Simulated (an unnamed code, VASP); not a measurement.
**One calculation of IrRu14, two programs**

```
Ru Ir
1.0
     4.07944    2.35526    0.00000
    -4.07944    2.35526    0.00000
     0.00000    0.00000   20.59361
Ru Ir
14 1
Direct
  0.33333 0.33333 0.29480
  0.66667 0.00000 0.29454
  0.00000 0.66667 0.29454
  0.33333 0.00019 0.39514
  0.66647 0.66647 0.39514
  0.00019 0.33333 0.39514
  0.33333 0.33333 0.50010
  0.66667 0.00000 0.49994
  0.00000 0.66667 0.49994
  0.33333 0.99837 0.60426
  0.66829 0.66829 0.60426
  0.99837 0.33333 0.60426
  0.66667 0.00000 0.70573
  0.00000 0.66667 0.70573
  0.33333 0.33333 0.70648
```

Alike in both runs: functional PBE; k mesh 9 × 9 × 1; occupations methfessel-paxton of order 1, width 0.1 eV; no spin polarisation.

The unnamed code relaxed the structure, and its values are those at the end. VASP's run is a single point on that final structure, the one shown.

```csv
,VASP,unnamed code
version,VASP 6.6.1,unnamed code
potentials or method,"VASP PAW PBE potentials, release 64 (Ru_pv, Ir)","scalar-relativistic, plane waves, PAW"
plane-wave cutoff (eV),400,600
valence electrons in the cell,205,241
```

The unnamed code gave:

| Item | Value |
| --- | --- |
| gap on the k mesh at the Fermi level (eV) | none |
| rms of the force components (eV/Å) | 0.002 |

Problem. Estimate VASP's values.

Solution. gap on the k mesh at the Fermi level (eV): none; rms of the force components (eV/Å): 0.009.

A gap of «none» marks a metal or a gap that the smearing closes. The functional is the same, so the differences come from potentials, cutoffs and numerics. VASP's potentials hold 205 valence electrons a cell and the unnamed code's 241, so a difference there can come from the potentials and not from the codes. The unnamed code's warnings: vacuum density over bound, xc potential rough in thin density.

Spin-orbit coupling is off throughout.

How long it took:

- unnamed code: 40 s of wall time on 4 threads of an AMD EPYC 9R45 (Zen 5), started by `dft run input.yaml --threads 4 --pin off --max-ram 12288MiB --backend cpu --events-out ev --progress --plain --runs-dir out`.

Each run was timed once on a shared host, so it is rough. The unnamed code's time covers its whole relaxation, of 3 steps. The unnamed code was a development build. These times show the scale of the cost.
